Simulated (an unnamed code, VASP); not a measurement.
## One calculation of Ti, two programs

```
Ti
1.0
     0.00000    2.10653    2.00377
     2.10653    0.00000    2.00377
     2.10653    2.10653    0.00000
Ti
1
Direct
  0.00000 0.00000 0.00000
```

Change from the starting cell: strain +0.025 along x and y, -0.025 along z, atoms carried along.

Alike in both runs: task single point; functional r2SCAN; k mesh 26 × 26 × 26; occupations gaussian, width 0.15 eV; no spin polarisation.

|  | VASP | unnamed code |
| --- | --- | --- |
| version | VASP 6.6.1 | unnamed code |
| potentials or method | VASP PAW PBE potentials, release 64 (Ti_sv) | scalar-relativistic, plane waves, PAW |
| plane-wave cutoff (eV) | 520 | 500 |
| valence electrons in the cell | 12 | 12 |

The unnamed code gave:

| Property | Result |
| --- | --- |
| gap on the k mesh at the Fermi level (eV) | none |
| pressure (GPa) | -2.6 |
| traceless stress, the component that is largest in VASP (GPa) | 1.12 |

Question: Estimate VASP's values.

Answer: gap on the k mesh at the Fermi level (eV): none; pressure (GPa): -2.2; traceless stress, the component that is largest in VASP (GPa): 1.12.

VASP's potentials were made for PBE, not for r2SCAN. A gap of «none» marks a metal or a gap that the smearing closes.

Run times:

|  | VASP | unnamed code |
| --- | --- | --- |
| wall time | not given | 6.4 s |
| run on | 1 core | 2 threads |
| processor | Intel Xeon 6975P-C (Granite Rapids) | Intel Xeon 6975P-C (Granite Rapids) |
| launch command | `mpirun -np 1 vasp_std > vasp.out` | `dft run input.yaml --threads 2 --pin off --max-ram 5120MiB --backend cpu --events-out ev --progress --plain --runs-dir out` |

Each time is that of a single run on a host shared with other jobs, which can slow it. A run may also have computed things that aren't shown. The unnamed code was a development build.
